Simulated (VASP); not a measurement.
Here is a VASP 6.6.1 calculation.

The input INCAR:

```
PREC     = Accurate       # precision mode
ENCUT    = 450            # plane-wave cutoff, eV
EDIFF    = 1E-7           # SCF threshold, eV
ISMEAR   = 0              # smearing method
SIGMA    = 0.1            # smearing width, eV
LREAL    = False          # projectors in reciprocal space
LASPH    = True           # aspherical terms in the spheres
NELM     = 120            # most SCF steps
ALGO     = Normal         # electronic algorithm
ISIF     = 2              # what is computed and relaxed
LWAVE    = False          # write WAVECAR
LCHARG   = False          # write CHGCAR
LDIPOL   = True         
IDIPOL   = 3            
DIPOL    = 0.5 0.5 0.500
GGA      = PE             # functional
IBRION   = 2              # ionic algorithm
NSW      = 60             # ionic steps
EDIFFG   = -0.04          # ionic threshold
GGA_COMPAT= False        
NELMIN   = 4            
NELMDL   = -8           
KPAR     = 4
```

The input KPOINTS:

```
Automatic mesh
0
Gamma
  8 8 1
```

POSCAR

```
In
1.0
    3.3777442500      0.0000000000      0.0000000000
    0.2462297000      3.3687575100      0.0000000000
    0.0000000000      0.0000000000     29.1988937220
In
5
Selective dynamics
Direct
    0.5000000000      0.5000000000      0.3424787287  F F F
    0.0000000000      0.0000000000      0.4212393690  F F F
    0.5000000000      0.5000000000      0.5000000000  T T T
    0.0000000000      0.0000000000      0.5787606310  T T T
    0.5000000000      0.5000000000      0.6575212713  T T T
```

Potentials or basis: VASP PAW PBE potentials, release 64 (In_d).

Command:

```console
$ cat potpaw_PBE.64/In_d/POTCAR > POTCAR
$ mpirun -np 4 vasp_std > vasp.out
```

Question: What does it give for the energy gained by relaxing?

Answer: 3.3 meV/atom.

Question: Estimate the band gap on the k mesh.

Answer: Zero (an odd number of electrons rules out a gap without spin polarisation).

Final structure:
```
CELL_PARAMETERS angstrom
3.37774 0.00000 0.00000
0.24623 3.36876 0.00000
0.00000 0.00000 29.19889
ATOMIC_POSITIONS crystal
In 0.50000 0.50000 0.34248
In 0.00000 0.00000 0.42124
In 0.50000 0.50000 0.50337
In 0.00000 0.00000 0.58459
In 0.50000 0.50000 0.66624
```

Caveat: spin-orbit coupling is left out, which moves the levels of the heavy elements.

Time and hardware: the PBE relaxation behind this (5 atoms in its input) took 20 min of wall time on 4 MPI ranks of virtual AMD Turin. The host was shared, so the time is rough.
